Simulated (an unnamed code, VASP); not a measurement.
One calculation of CsPtS, two programs

```
CELL_PARAMETERS angstrom
4.65440 0.00000 0.00000
0.00000 4.65440 0.00000
0.00000 0.00000 5.23363
ATOMIC_POSITIONS crystal
Cs 0.00000 0.00000 0.00000
Pt 0.00000 0.00000 0.50000
S 0.50000 0.50000 0.50000
```

Alike in both runs: task relaxation of cell and atoms; functional PBE; k mesh 4 × 4 × 4; occupations gaussian, width 0.1 eV; no spin polarisation.

```csv
,VASP,unnamed code
version,VASP 6.6.1,unnamed code
potentials or method,"VASP PAW PBE potentials, release 64 (Cs_sv, Pt_sv_GW, S), cutoff 570 eV","scalar-relativistic, plane waves, PAW"
valence electrons in the cell,33,33
```

VASP gave:

| Quantity | Value |
| --- | --- |
| gap on the k mesh at the Fermi level, each at its own relaxed structure (eV) | none |
| relaxed volume (Å³/atom) | 27.09 |
| relaxed length of the cell vector where the two differ most in proportion (Å) | 6.437 |

Q: What did the unnamed code give for the same quantities?

A: gap on the k mesh at the Fermi level, each at its own relaxed structure (eV): none; relaxed volume (Å³/atom): 27.14; relaxed length of the cell vector where the two differ most in proportion (Å): 6.386.

A gap of «none» marks a metal or a gap that the smearing closes.

Neither program's run includes spin-orbit coupling. Noted on VASP's run: the volume moved by over 15 %.

How long it took:

- unnamed code: 15 s of wall time on 1 thread of an Intel Xeon 6975P-C (Granite Rapids), started by `dft run input.yaml --threads 1 --pin off --max-ram 2560MiB --backend cpu --events-out ev --progress --plain --runs-dir out`.

Each time is that of a single run on a host shared with other jobs, which can slow it. The unnamed code's time covers its whole relaxation, of 11 steps. The unnamed code was a development build.
